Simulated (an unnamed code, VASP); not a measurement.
Two plane-wave programs on C

```
C
1.0
     0.00000    1.79518    1.79518
     1.79518    0.00000    1.79518
     1.79518    1.79518    0.00000
C
2
Direct
  0.75000 0.75000 0.75000
  0.50000 0.50000 0.50000
```

Alike in both runs: task single point; functional r2SCAN; dispersion D3(BJ); k mesh 13 × 13 × 13; occupations fermi-dirac, width 0.05 eV; no spin polarisation.

```csv
,VASP,unnamed code
version,VASP 6.6.1,unnamed code
potentials or method,"VASP PAW PBE potentials, release 64 (C_h)",unnamed-code PAW
plane-wave cutoff (eV),1430,500
valence electrons in the cell,8,8
```

```tsv
	VASP	unnamed code	unnamed code less VASP
gap on the k mesh at the Fermi level (eV)	4.32	4.32	-0.002
least direct gap on the mesh (eV)	5.82	5.82	+0.001
pressure (GPa)	-13.9	-13.3	+0.60
```

VASP's potentials were made for PBE, not for r2SCAN.

Noted on the unnamed code's run: odd divisions of the mesh miss points on the zone boundary, where band edges often lie, so the gap on the mesh can be too wide.

Time and hardware:

|  | VASP | unnamed code |
| --- | --- | --- |
| wall time | not given | 0.66 s |
| run on | 1 core | 2 threads |
| processor | AMD EPYC 7R13 (Zen 3) | Arm Neoverse V2 |
| launch command | `mpirun -np 1 vasp_std > vasp.out` | `dft run input.yaml --threads 2 --pin off --max-ram 5120MiB --backend cpu --events-out ev --progress --plain --runs-dir out` |

Each run was timed once on a host shared with other jobs, which can slow it. A run may also have computed things that aren't shown. The unnamed code was a development build. These times show the scale of the cost.
